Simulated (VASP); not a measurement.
A run of VASP 6.6.1 is set up as follows.

File INCAR:

```
SYSTEM = Hf31O64
ALGO     = Normal         ! electronic algorithm
EDIFF    = 1E-6           ! SCF threshold, eV
ENCUT    = 520            ! plane-wave cutoff, eV
GGA      = PE             ! functional
GGA_COMPAT= .FALSE.      
ISIF     = 2              ! what is computed and relaxed
ISMEAR   = -1             ! smearing method
LASPH    = .TRUE.         ! aspherical terms in the spheres
LCHARG   = .TRUE.         ! write CHGCAR
LELF     = .TRUE.         ! ELF
LREAL    = Auto         
LVHAR    = .TRUE.       
LWAVE    = .FALSE.        ! write WAVECAR
NBANDS   = 400            ! bands
NELECT   = 698.0        
NELM     = 120            ! most SCF steps
PREC     = Accurate       ! precision mode
SIGMA    = 0.01           ! smearing width, eV
```

File KPOINTS:

```
k-points
0
G
  1 1 1
  0 0 0
```

The input POSCAR:

```
Hf31O64
1.0
   10.3232443400      0.0000000000     -0.0100672100
    0.0000000000     10.4249879500      0.0000000000
   -1.7858212400      0.0000000000     10.5551946600
Hf O
31 64
Direct
    0.1359936617      0.2315166225      0.3556922632
    0.3778210540      0.4796663578      0.4070469321
    0.3619343803      0.2724980608      0.1480008394
    0.1366721151      0.0226391629      0.1051251012
    0.1367518614      0.2284686574      0.8533412220
    0.3623138227      0.4773482736      0.8956535425
    0.3625278338      0.2725211783      0.6453453359
    0.1347409171      0.0194654422      0.6050792686
    0.1373963131      0.7261363789      0.3542670996
    0.3603810914      0.9786633854      0.3971153699
    0.3622566805      0.7715771029      0.1475742480
    0.1389374470      0.5218157590      0.1051416623
    0.1372997921      0.7287647752      0.8528279691
    0.3618016457      0.9786160952      0.8967878507
    0.3673780301      0.7685729747      0.6482861465
    0.1391570227      0.5198006008      0.6024421271
    0.6400867588      0.2273579606      0.3565340109
    0.8554662941      0.4807923063      0.4016289889
    0.8610687888      0.2746054013      0.1475492031
    0.6375187152      0.0219629990      0.1027076307
    0.6411693815      0.2322321150      0.8532271623
    0.8594494720      0.4796343194      0.8925915212
    0.8569795054      0.2769564832      0.6464207068
    0.6382092651      0.0202421337      0.6058250172
    0.6395406317      0.7251777207      0.3567323494
    0.8608277902      0.9759099050      0.3983436848
    0.8589012163      0.7704025212      0.1444098179
    0.6376832376      0.5230378228      0.1044090352
    0.6354378047      0.7215646710      0.8432723765
    0.8611734455      0.9752102399      0.8946051606
    0.8553787443      0.7602966102      0.6440845002
    0.2118520987      0.3689756783      0.4893742774
    0.2743446352      0.1219981266      0.2627909740
    0.2745186580      0.1293065284      0.0139824647
    0.2242851257      0.3779816359      0.2385609178
    0.0319449177      0.1644682956      0.1743070266
    0.4638396731      0.4179727613      0.0795209940
    0.4663173340      0.3301063768      0.3270096503
    0.0312568965      0.0851723766      0.4242824329
    0.2252352314      0.3710146255      0.9894805190
    0.2723587065      0.1183439258      0.7638191575
    0.2732171377      0.1280426420      0.5124125806
    0.2255861895      0.3784959771      0.7399426799
    0.0315577969      0.1639087746      0.6743787233
    0.4531220598      0.4101570209      0.5755910592
    0.4640954557      0.3299040744      0.8315360758
    0.0323355167      0.0868359757      0.9255777693
    0.2215248204      0.8714631656      0.4860928010
    0.2724744789      0.6236990423      0.2594938460
    0.2774949584      0.6287611105      0.0119884667
    0.2222946086      0.8806400587      0.2381506895
    0.0314605403      0.6642836455      0.1725966956
    0.4635355360      0.9199500322      0.0798901903
    0.4640958623      0.8362811585      0.3274515783
    0.0359785153      0.5829726643      0.4224857378
    0.2240609982      0.8710948198      0.9897650404
    0.2759156151      0.6200239301      0.7622366010
    0.2759450900      0.6292416866      0.5113135448
    0.2227443369      0.8785613033      0.7392588830
    0.0356977133      0.6650591860      0.6736308145
    0.4614569206      0.9205802487      0.5781886342
    0.4634862340      0.8347467682      0.8322639512
    0.0373054218      0.5850997650      0.9251597792
    0.7361092361      0.3577908212      0.4834854051
    0.7758340559      0.1212730419      0.2627242390
    0.7758985436      0.1305179446      0.0119722220
    0.7216943427      0.3796360263      0.2385345349
    0.5346582696      0.1662647485      0.1714689852
    0.9670089418      0.4136558259      0.0750968701
    0.9646837557      0.3366864323      0.3249430053
    0.5326317636      0.0851062854      0.4243206554
    0.7226085882      0.3727719417      0.9937187319
    0.7764551243      0.1165008541      0.7620919363
    0.7752865316      0.1225483431      0.5144956722
    0.7356006022      0.3670509758      0.7542914842
    0.5352399797      0.1651088719      0.6751661720
    0.9666916539      0.4176630247      0.5786851010
    0.9753528258      0.3418191001      0.8244904393
    0.5349092971      0.0820600469      0.9230741221
    0.7182615674      0.8729243663      0.4895180105
    0.7737757304      0.6202067600      0.2561140604
    0.7753167709      0.6259438410      0.0129248471
    0.7247863370      0.8802009215      0.2379983181
    0.5361542089      0.6737365102      0.1653877198
    0.9661499603      0.9142096898      0.0765166783
    0.9648910383      0.8340896931      0.3250487434
    0.5315175580      0.5858709889      0.4018826782
    0.7249832513      0.8702973129      0.9879181668
    0.7929804688      0.6314558858      0.7739470814
    0.7921217867      0.6399780059      0.4964482063
    0.7236212048      0.8782376578      0.7383468612
    0.5335435499      0.6774722459      0.6738084445
    0.9643470431      0.9112650341      0.5755464944
    0.9701014685      0.8390978524      0.8261031176
    0.5342499297      0.5802394237      0.9214637645
```

Potentials or basis: VASP PAW PBE potentials, release 64 (Hf_pv, O).

Run with:

```sh
$ cat potpaw_PBE.64/Hf_pv/POTCAR potpaw_PBE.64/O/POTCAR > POTCAR
$ mpirun -np 1 vasp_gam > vasp.out
```

(1) Estimate the largest force.

## Answers

(1) 0.175 eV/Å.

Caveat: the k points lie up to 0.62 Å⁻¹ apart; the cell carries a net charge on a neutralising background, which shifts energy and pressure.

Run time: the PBE single point behind this (95 atoms in its input) took 30 min (wall time) on one MPI rank of Intel Xeon 8259CL. The host was shared with other jobs.
